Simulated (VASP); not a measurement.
# Mg8HO8 (a cell with a defect) in VASP: further runs

The runs below take Mg8HO8 (a cell with a defect) through single point, with PBE.

Program: VASP 6.6.1. These are calculated values, not measurements. Logs are shortened: lines on timing, memory, paths and dates and some standing lists are left out, and cuts for length are marked.

### Step 1. The cell of the first run

The cell holds a defect, 17 atoms: a = 5.910 Å, b = 5.910 Å, c = 5.910 Å, α = 60.00°, β = 60.00°, γ = 60.00°.

### Step 2. Single point, PBE

INCAR reads:

```
SYSTEM = Mg8HO8
PREC = Accurate
ENCUT = 520
EDIFF = 1E-6
ISMEAR = 0
SIGMA = 0.05
LREAL = .FALSE.
LASPH = .TRUE.
NELM = 120
ALGO = Normal
ISIF = 2
LWAVE = .FALSE.
LCHARG = .TRUE.
GGA = PE
LELF = .TRUE.
LVHAR = .TRUE.
NBANDS = 46
NELECT = 64.0
GGA_COMPAT = .FALSE.
```

KPOINTS reads:

```
Automatic mesh
0
G
  2 2 2
  0 0 0
```

POSCAR reads:

```
Mg8HO8
1.0
    0.0000000000      4.1789000000      4.1789000000
    4.1789000000      0.0000000000      4.1789000000
    4.1789000000      4.1789000000      0.0000000000
Mg O H
8 8 1
Direct
   -0.0030220872      0.0469755199     -0.0109320635
   -0.0087783867      0.0098997344      0.4956342578
   -0.0028786283      0.4733596162     -0.0107512743
    0.0017258130      0.5109110053      0.4832412836
    0.5031004571      0.0098699419     -0.0161751896
    0.4965439470      0.0161960085      0.4891142406
    0.4898036565      0.5112616957     -0.0055628275
    0.4965372466      0.5048947091      0.4890912680
    0.2507777166      0.2486434229      0.2436866161
    0.2526298787      0.2603254445      0.7333683505
    0.2507431381      0.7636331331      0.2436321759
    0.2079857139      0.7606184642      0.7773601905
    0.7407994927      0.2605037211      0.2448117926
    0.7420762641      0.2724536361      0.7348389528
    0.7849848046      0.7605077891      0.2005762282
    0.7421049798      0.7573106559      0.7348734117
    0.9944806049      0.7609763335      0.9900737036
```

Potentials or basis: VASP PAW PBE potentials, release 64 (Mg, O, H).

Started as:

```sh
$ cat potpaw_PBE.64/Mg/POTCAR potpaw_PBE.64/O/POTCAR potpaw_PBE.64/H/POTCAR > POTCAR
$ mpirun -np 1 vasp_std > vasp.out
```

OUTCAR:

```text
SYSTEM = Mg8HO8
   PREC = Accurate
   ENCUT = 520
   EDIFF = 1E-6
   ISMEAR = 0
   LREAL = .FALSE.
   LASPH = .TRUE.
   NELM = 120
   ISIF = 2
   GGA = PE
   NELECT = 64.0

 ion  position               nearest neighbor table
   1  0.997  0.047  0.989-  17 1.69  10 1.97  13 1.97  12 2.11  15 2.11  11 2.13  14 2.13   3 2.52
                             4 2.87   5 2.87   2 2.87   7 2.88   6 2.96   6 2.96   7 3.05   2 3.05
   2  0.991  0.010  0.496-  11 2.08   9 2.08  12 2.09  13 2.09  16 2.10  14 2.10   3 2.87   1 2.87
                             5 2.88   6 2.92   8 2.92   4 2.96   4 2.96   8 2.99   6 2.99   5 3.02
   3  0.997  0.473  0.989-  17 1.69  10 1.97  13 1.97  12 2.11  15 2.11   9 2.13  16 2.14   1 2.52
                             5 2.87   2 2.87   4 2.87   7 2.88   8 2.96   8 2.96   7 3.05   4 3.05
   4  0.002  0.511  0.483-  16 2.08  14 2.08  10 2.09  15 2.10  11 2.10   9 2.10   1 2.87   3 2.87
                             7 2.89   8 2.92   6 2.92   2 2.96   2 2.96   6 2.99   8 2.99   7 3.02
   5  0.503  0.010  0.984-  11 2.08   9 2.08  15 2.09  10 2.09  16 2.10  14 2.10   3 2.87   1 2.87
                             2 2.88   6 2.92   8 2.92   7 2.96   7 2.96   8 2.99   6 2.99   2 3.02
   6  0.497  0.016  0.489-  10 2.04  13 2.04   9 2.05  16 2.05  12 2.28  15 2.28   8 2.89   4 2.92
                             2 2.92   5 2.92   7 2.92   1 2.96   1 2.96   7 2.99   5 2.99   2 2.99
   7  0.490  0.511  0.994-  16 2.08  14 2.08  12 2.09  13 2.10  11 2.10   9 2.10   1 2.88   3 2.88
                             4 2.89   8 2.92   6 2.92   5 2.96   5 2.96   6 2.99   8 2.99   4 3.02
   8  0.497  0.505  0.489-  10 2.04  13 2.04  11 2.05  14 2.05  12 2.28  15 2.28   6 2.89   4 2.92
                             7 2.92   2 2.92   5 2.92   3 2.96   3 2.96   5 2.99   2 2.99   7 2.99
   9  0.251  0.249  0.244-   6 2.05   2 2.08   5 2.08   7 2.10   4 2.10   3 2.13
  10  0.253  0.260  0.733-   3 1.97   1 1.97   6 2.04   8 2.04   5 2.09   4 2.09
  11  0.251  0.764  0.244-   8 2.05   2 2.08   5 2.08   7 2.10   4 2.10   1 2.13
  12  0.208  0.761  0.777-  17 1.26   2 2.09   7 2.09   1 2.11   3 2.11   8 2.28   6 2.28
  13  0.741  0.261  0.245-   3 1.97   1 1.97   6 2.04   8 2.04   2 2.09   7 2.10
  14  0.742  0.272  0.735-   8 2.05   4 2.08   7 2.08   5 2.10   2 2.10   1 2.13
  15  0.785  0.761  0.201-  17 1.24   5 2.09   4 2.10   1 2.11   3 2.11   8 2.28   6 2.28
  16  0.742  0.757  0.735-   6 2.05   4 2.08   7 2.08   5 2.10   2 2.10   3 2.14
  17  0.994  0.761  0.990-  15 1.24  12 1.26   3 1.69   1 1.69

  LATTYP: Found a face centered cubic cell.
 ALAT       =     8.3578000000

  Lattice vectors:

 A1 = (   0.0000000000,   4.1789000000,   4.1789000000)
 A2 = (   4.1789000000,   0.0000000000,   4.1789000000)
 A3 = (   4.1789000000,   4.1789000000,   0.0000000000)

Analysis of symmetry for initial positions (statically):
=====================================================================
 Subroutine PRICEL returns:
 Original cell was already a primitive cell.

 Routine SETGRP: Setting up the symmetry group for a
 face centered cubic supercell.

 Subroutine GETGRP returns: Found  1 space group operations
 (whereof  1 operations were pure point group operations)
 out of a pool of 48 trial point group operations.

The static configuration has the point symmetry C_1 .

Analysis of symmetry for dynamics (positions and initial velocities):
=====================================================================
 Subroutine PRICEL returns:
 Original cell was already a primitive cell.

 Routine SETGRP: Setting up the symmetry group for a
 face centered cubic supercell.

 Subroutine GETGRP returns: Found  1 space group operations
 (whereof  1 operations were pure point group operations)
 out of a pool of 48 trial point group operations.

The dynamic configuration has the point symmetry C_1 .

 Subroutine INISYM returns: Found  1 space group operations
 (whereof  1 operations are pure point group operations),
 and found     1 'primitive' translations

----------------------------------------------------------------------------------------

                                     Primitive cell

  volume of cell :     145.9540

  direct lattice vectors                    reciprocal lattice vectors
     0.000000000  4.178900000  4.178900000    -0.119648711  0.119648711  0.119648711
     4.178900000  0.000000000  4.178900000     0.119648711 -0.119648711  0.119648711
     4.178900000  4.178900000  0.000000000     0.119648711  0.119648711 -0.119648711

  length of vectors
     5.909857056  5.909857056  5.909857056     0.207237647  0.207237647  0.207237647

  position of ions in fractional coordinates (direct lattice)
     0.996977913  0.046975520  0.989067936
     0.991221613  0.009899734  0.495634258
     0.997121372  0.473359616  0.989248726
     0.001725813  0.510911005  0.483241284
     0.503100457  0.009869942  0.983824810
     0.496543947  0.016196009  0.489114241
[... 9 lines left out ...]
     0.742104980  0.757310656  0.734873412
     0.994480605  0.760976333  0.990073704

  ion indices of the primitive-cell ions
   primitive index   ion index
                 1           1
                 2           2
                 3           3
                 4           4
                 5           5
                 6           6
[... 9 lines left out ...]
                16          16
                17          17

----------------------------------------------------------------------------------------

 KPOINTS: Automatic mesh

Automatic generation of k-mesh.
 Grid dimensions read from file:
 generate k-points for:    2    2    2

 Generating k-lattice:

  Cartesian coordinates                     Fractional coordinates (reciprocal lattice)
    -0.059824356  0.059824356  0.059824356     0.500000000  0.000000000  0.000000000
     0.059824356 -0.059824356  0.059824356     0.000000000  0.500000000  0.000000000
     0.059824356  0.059824356 -0.059824356     0.000000000  0.000000000  0.500000000

  Length of vectors
     0.103618824  0.103618824  0.103618824

  Shift w.r.t. Gamma in fractional coordinates (k-lattice)
     0.000000000  0.000000000  0.000000000

 Subroutine IBZKPT returns following result:
 ===========================================

 Found      8 irreducible k-points:

 Following reciprocal coordinates:
            Coordinates               Weight
  0.000000  0.000000  0.000000      1.000000
  0.500000  0.000000  0.000000      1.000000
  0.000000  0.500000  0.000000      1.000000
  0.000000  0.000000  0.500000      1.000000
  0.500000  0.500000  0.500000      1.000000
  0.500000  0.500000  0.000000      1.000000
  0.000000  0.500000  0.500000      1.000000
  0.500000  0.000000  0.500000      1.000000
   k-points           NKPTS =      8   k-points in BZ     NKDIM =      8   number of bands    NBANDS=     46
   number of dos      NEDOS =    301   number of ions     NIONS =     17
   total plane-waves  NPLWV = 110592
   dimension x,y,z NGX =    48 NGY =   48 NGZ =   48
   dimension x,y,z NGXF=    96 NGYF=   96 NGZF=   96
   ions per type =               8   8   1
   NGX,Y,Z   is equivalent  to a cutoff of  13.50, 13.50, 13.50 a.u.
   NGXF,Y,Z  is equivalent  to a cutoff of  27.01, 27.01, 27.01 a.u.
 SYSTEM =  Mg8HO8
   PREC   = accura    normal or accurate (medium, high low for compatibility)
   ISTART =      0    job   : 0-new  1-cont  2-samecut
   ICHARG =      2    charge: 1-file 2-atom 10-const
   ISPIN  =      1    spin polarized calculation?
   LNONCOLLINEAR =      F non collinear calculations
   LSORBIT =      F    spin-orbit coupling
   LASPH  =      T    aspherical Exc in radial PAW
   ENCUT  =  520.0 eV  38.22 Ry    6.18 a.u.  10.99 10.99 10.99*2*pi/ulx,y,z
   NELM   =    120;   NELMIN=  2; NELMDL= -5     # of ELM steps
   EDIFF  = 0.1E-05   stopping-criterion for ELM
   LREAL  =      F    real-space projection
   EDIFFG = 0.1E-04   stopping-criterion for IOM
   NSW    =      0    number of steps for IOM
   IBRION =     -1    ionic relax: 0-MD 1-quasi-New 2-CG
   NFREE  =      0    steps in history (QN), initial steepest desc. (CG)
   ISIF   =      2    stress and relaxation
   ISYM   =      2    0-nonsym 1-usesym 2-fastsym
   POTIM  = 0.5000    time-step for ionic-motion
   TEBEG  =    0.0;   TEEND  =   0.0 temperature during run
   PSTRESS=    0.0 pullay stress
   NELECT =      64.0000    total number of electrons
   NUPDOWN=      -1.0000    fix difference up-down
   EMIN   =  10.00;   EMAX   =-10.00  energy-range for DOS
   EFERMI =   0.00;   METHOD = LEGACY
   ISMEAR =     0;   SIGMA  =   0.05  broadening in eV -4-tet -1-fermi 0-gaus
   EFERMI_NEDOS =   21; number of points for ismear=-14 and -15
   IALGO  =     38    algorithm
   IMIX   =      4    mixing-type and parameters
     AMIX     =   0.40;   BMIX     =  1.00
     AMIX_MAG =   1.60;   BMIX_MAG =  1.00
  volume/ion in A,a.u.               =       8.59        57.94
  Fermi-wavevector in a.u.,A,eV,Ry     =   1.243740  2.350327 21.046696  1.546889
  Thomas-Fermi vector in A             =   2.378037
   LORBIT       =      0    0 simple, 1 ext, 2 COOP (PROOUT), +10 PAW based schemes
   GGA     = PE    functional components
   LHFCALC =     F    Hartree Fock is set to
   AEXX    =    0.0000 exact exchange contribution
   IVDW    =     0    specifies the selected vdW correction
   LEPSILON=     F    determine dielectric tensor
   LRPA    =     F    only Hartree local field effects (RPA)
 non-spin polarized calculation
 Gauss-broadening in eV      SIGMA  =   0.05
  energy-cutoff  :      520.00
  volume of cell :      145.95
 maximum number of plane-waves:      3940
 NGX is ok and might be reduce to    48

 number of electron      64.0000000 magnetization

 Free energy of the ion-electron system (eV)
  ---------------------------------------------------
  ext. energy  EPLUGINS =         0.00000000
  ---------------------------------------------------
  free energy    TOTEN  =      -101.74835912 eV

  energy without entropy =     -101.74835912  energy(sigma->0) =     -101.74835912

 E-fermi :   3.7713     XC(G=0): -11.1610

 val. band max:        3.4626328211   @ k =   0.0000   0.0000   0.0000
 cond. band min:       8.0398713370   @ k =   0.0000   0.0000   0.0000
 fundamental gap:      4.5772385159
 Fermi energy:         3.7712504214

 k-point     1 :       0.0000    0.0000    0.0000
  band No.  band energies     occupation
      1     -15.0091      2.00000
      2     -13.3668      2.00000
      3     -13.3106      2.00000
      4     -12.6711      2.00000
      5     -12.3331      2.00000
      6     -12.2720      2.00000
[... 36 lines left out ...]
     43      13.9108      0.00000
     44      15.5523      0.00000

 k-point     2 :       0.5000    0.0000    0.0000
  band No.  band energies     occupation
      1     -14.8654      2.00000
      2     -13.5542      2.00000
      3     -12.9955      2.00000
      4     -12.9433      2.00000
      5     -12.3886      2.00000
      6     -12.3778      2.00000
[... 36 lines left out ...]
     43      14.9558      0.00000
     44      15.1209      0.00000

 k-point     3 :       0.0000    0.5000    0.0000
  band No.  band energies     occupation
      1     -14.8962      2.00000
      2     -13.3523      2.00000
      3     -13.3027      2.00000
      4     -12.7032      2.00000
      5     -12.5137      2.00000
      6     -12.3473      2.00000
[... 224 lines left out ...]
     43      14.7552      0.00000
     44      14.9514      0.00000

 k-point     8 :       0.5000    0.0000    0.5000
  band No.  band energies     occupation
      1     -14.8715      2.00000
      2     -13.3516      2.00000
      3     -13.1151      2.00000
      4     -12.8302      2.00000
      5     -12.6542      2.00000
      6     -12.3438      2.00000
[... 36 lines left out ...]
     43      15.0998      0.00000
     44      15.3139      0.00000
 [bands above 44 left out]

------------------------ aborting loop because EDIFF is reached ----------------------------------------

  FORCE on cell =-STRESS in cart. coord.  units (eV):
  Direction    XX          YY          ZZ          XY          YZ          ZX
  --------------------------------------------------------------------------------------
  -------------------------------------------------------------------------------------
  Total        5.0340536      0.6602425      5.0342823      0.0023048     -0.0028582      6.9981526
  in kB       55.2602041      7.2476652     55.2627150      0.0253005     -0.0313752     76.8206642
  external PRESSURE =      39.2568614 kB  Pullay stress =       0.0000000 kB

 VOLUME and BASIS-vectors are now :
 -----------------------------------------------------------------------------
  energy-cutoff  :      520.00
  volume of cell :      145.95
      direct lattice vectors                 reciprocal lattice vectors
     0.000000000  4.178900000  4.178900000    -0.119648711  0.119648711  0.119648711
     4.178900000  0.000000000  4.178900000     0.119648711 -0.119648711  0.119648711
     4.178900000  4.178900000  0.000000000     0.119648711  0.119648711 -0.119648711

 POSITION                                       TOTAL-FORCE (eV/Angst)
 -----------------------------------------------------------------------------------
      4.32952      8.29949      4.36258         0.015211     -0.003044      0.021137
      2.11258      6.21342      4.18359         0.000268     -0.005984     -0.000570
      6.11209      8.30084      6.14499        -0.018667     -0.008598     -0.011587
      4.15446      2.02663      2.14226        -0.007985      0.008810      0.005429
      4.15255      6.21371      2.14365         0.004239     -0.024579     -0.004654
      2.11164      4.11897      2.14269         0.019129      0.000615      0.007097
[... 9 lines left out ...]
      6.23569      6.17215      6.26591        -0.000027      0.005100      0.003667
      7.31746      8.29325      7.33588         0.038263      0.003909     -0.034886
 -----------------------------------------------------------------------------------
    total drift:                                0.000369     -0.000311      0.000184

  FREE ENERGIE OF THE ION-ELECTRON SYSTEM (eV)
  ---------------------------------------------------
  free  energy   TOTEN  =      -101.7483591154 eV

  energy  without entropy=     -101.7483591154  energy(sigma->0) =     -101.74835912
```

Run time: 1.9 min. Hardware: 1 thread of Intel Xeon 8481C, shared host; peak memory 0.33 GiB.

Results:

- Free energy: -101.7484 eV
- Largest force: 0.054 eV/Å

Forces in eV/Å, atoms in the order of the input:
```
Mg   0.015 -0.003  0.021
Mg   0.000 -0.006 -0.001
Mg  -0.019 -0.009 -0.012
Mg  -0.008  0.009  0.005
Mg   0.004 -0.025 -0.005
Mg   0.019  0.001  0.007
Mg  -0.007  0.018  0.005
Mg  -0.009  0.001 -0.021
O   -0.005 -0.005  0.005
O   -0.002 -0.006  0.002
O   -0.006 -0.003  0.004
O   -0.037  0.007  0.039
O    0.004  0.004 -0.003
O   -0.005  0.007 -0.001
O    0.017  0.002 -0.015
O    0.000  0.005  0.004
H    0.038  0.004 -0.035
```

Caveat: the k points lie up to 0.65 Å⁻¹ apart; the cell carries a net charge on a neutralising background, which shifts energy and pressure; the cell is charged against a uniform background, so pressure and absolute levels hang on convention.

### Step 3. Single point, PBE

INCAR reads:

```
PREC = Accurate
ENCUT = 520
EDIFF = 1E-6
ISMEAR = 0
SIGMA = 0.05
LREAL = F
LASPH = T
NELM = 120
ALGO = Normal
ISIF = 2
LWAVE = F
LCHARG = T
GGA = PE
LELF = T
LVHAR = T
NELECT = 64.0
NBANDS = 46
GGA_COMPAT = F
```

KPOINTS reads:

```
regular mesh
0
Gamma
  2 2 2
```

POSCAR reads:

```
Mg8HO8
1.0
    0.0000000000      4.1789000000      4.1789000000
    4.1789000000      0.0000000000      4.1789000000
    4.1789000000      4.1789000000      0.0000000000
Mg O H
8 8 1
Direct
   -0.0039165809      0.0469269425     -0.0097116466
   -0.0092608103      0.0099626696      0.4959946397
   -0.0039399124      0.4734144153     -0.0097586685
    0.0012979492      0.5110215607      0.4832822035
    0.5030171816      0.0096993228     -0.0157456508
    0.4952247003      0.0162031874      0.4903626552
    0.4896666587      0.5110916748     -0.0052092656
    0.4952195554      0.5048536696      0.4903572711
    0.2507032951      0.2485934097      0.2436973845
    0.2515340161      0.2604045323      0.7343101055
    0.2507001843      0.7636497643      0.2436914020
    0.2102808155      0.7606481371      0.7750758573
    0.7396907081      0.2605067123      0.2459698725
    0.7419677427      0.2723824451      0.7350096915
    0.7875323650      0.7605539735      0.1980425471
    0.7419666659      0.7573044342      0.7350057431
    0.9979305559      0.7611235014      0.9865067362
```

Potentials or basis: VASP PAW PBE potentials, release 64 (Mg, O, H).

Started as:

```sh
$ cat potpaw_PBE.64/Mg/POTCAR potpaw_PBE.64/O/POTCAR potpaw_PBE.64/H/POTCAR > POTCAR
$ mpirun -np 1 vasp_std > vasp.out
```

It took 3.1 min on 1 thread of Intel Xeon 8481C, shared host; peak memory 0.33 GiB.

It converged, with:

```yaml
Free_energy: -101.7470 eV
Largest_force: 0.113 eV/Å
```

Forces on the atoms (eV/Å):
```
Mg   0.013 -0.008  0.020
Mg  -0.008 -0.019  0.008
Mg  -0.020 -0.007 -0.013
Mg  -0.008  0.006  0.008
Mg   0.002 -0.021 -0.002
Mg   0.003  0.003  0.026
Mg  -0.009  0.028  0.009
Mg  -0.026  0.003 -0.003
O   -0.001 -0.003  0.004
O   -0.007 -0.002  0.008
O   -0.004 -0.002  0.001
O    0.006  0.006 -0.006
O   -0.009  0.003  0.009
O   -0.004  0.003  0.003
O    0.080  0.002 -0.080
O   -0.003  0.003  0.004
H   -0.006  0.004  0.005
```

Levels at points of the mesh, in eV from the Fermi level:
```tsv
k point	band 28	band 29	band 30	band 31	band 32	band 33	band 34	band 35	band 36	band 37
(0.00, 0.00, 0.00)	-0.66	-0.65	-0.37	-0.35	-0.31	4.27	6.65	7.77	7.78	7.99
(0.50, 0.00, 0.00)	-1.18	-0.78	-0.72	-0.56	-0.54	6.75	6.93	8.78	9.11	9.57
(0.00, 0.50, 0.00)	-1.25	-0.83	-0.62	-0.61	-0.55	5.72	7.05	8.49	9.35	9.39
(0.00, 0.00, 0.50)	-1.19	-0.78	-0.72	-0.56	-0.54	6.75	6.93	8.78	9.11	9.57
(0.50, 0.50, 0.50)	-1.25	-0.83	-0.62	-0.61	-0.55	5.72	7.05	8.49	9.35	9.39
(0.50, 0.50, 0.00)	-1.03	-1.02	-1.00	-0.94	-0.89	7.42	7.90	8.81	9.06	9.22
(0.00, 0.50, 0.50)	-1.03	-1.02	-1.00	-0.94	-0.89	7.42	7.90	8.81	9.06	9.22
(0.50, 0.00, 0.50)	-1.39	-0.75	-0.74	-0.65	-0.65	6.23	8.05	8.58	9.33	9.43
```

Caveat: the k points lie up to 0.65 Å⁻¹ apart; the cell carries a net charge on a neutralising background, which shifts energy and pressure; the cell is charged against a uniform background, so pressure and absolute levels hang on convention.
